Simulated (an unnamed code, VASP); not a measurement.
Sn in VASP and in the unnamed code

The input INCAR:

```
SYSTEM = Sn
PREC = Accurate
ENCUT = 520
EDIFF = 1E-6
ISMEAR = 0
SIGMA = 0.15
LREAL = .False.
LASPH = .True.
NELM = 100
ALGO = Fast
ISIF = 2
LWAVE = .False.
LCHARG = .False.
GGA = PE
NBANDS = 21
```

KPOINTS

```
regular mesh
0
Gamma
  12 12 12
  0 0 0
```

File POSCAR:

```
Sn
1.0
    0.0000000000      3.2293720000      3.2456000000
    3.2456000000      0.0000000000      3.2456000000
    3.2456000000      3.2293720000      0.0000000000
Sn
2
Direct
    0.5000000000      0.5000000000      0.5000000000
    0.7500000000      0.7500000000      0.7500000000
```

Input for the unnamed code:

```yaml
crystal:
  lattice:
    - [0.0, 3.229372, 3.2456]
    - [3.2456, 0.0, 3.2456]
    - [3.2456, 3.229372, 0.0]
  atoms:
    - { symbol: Sn, position: [0.5, 0.5, 0.5] }
    - { symbol: Sn, position: [0.75, 0.75, 0.75] }
basis:
  ecutwfc: 420
kpoints:
  mp_grid: { grid: [12, 12, 12] }
hamiltonian:
  xc: pbe
scf:
  occupations: { method: gaussian, width: 0.15 }
output:
  forces: true
  stress: true
  eigenvalues: true
```

Change from the starting cell: strain -0.0050 x Voigt [0, 1, 0, 0, 0, 0], atoms carried along.

Alike in both runs: task single point; functional PBE; k mesh 12 × 12 × 12; occupations gaussian, width 0.15 eV; no spin polarisation.

|  | VASP | unnamed code |
| --- | --- | --- |
| version | VASP 6.6.1 | unnamed code |
| potentials or method | VASP PAW PBE potentials, release 64 (Sn_d) | scalar-relativistic, plane waves, PAW |
| plane-wave cutoff (eV) | 520 | 420 |
| valence electrons in the cell | 28 | 28 |

```tsv
	VASP	unnamed code	unnamed code less VASP
gap on the k mesh at the Fermi level (eV)	none	none	-
pressure (GPa)	3.4	3.5	+0.08
traceless stress, the component that is largest in VASP (GPa)	0.10	0.10	-0.001
```

A gap of «none» marks a metal or a gap that the smearing closes. The functional is the same, so the differences come from potentials, cutoffs and numerics.

Run times:

- unnamed code: 4.9 s of wall time on 1 thread of an Intel Xeon 6975P-C (Granite Rapids), started by `dft run input.yaml --threads 1 --pin off --max-ram 2560MiB --backend cpu --events-out ev --progress --plain --runs-dir out`.

Each run was timed once on a host shared with other jobs, which can slow it. A run may also have computed things that aren't shown. The unnamed code was a development build.
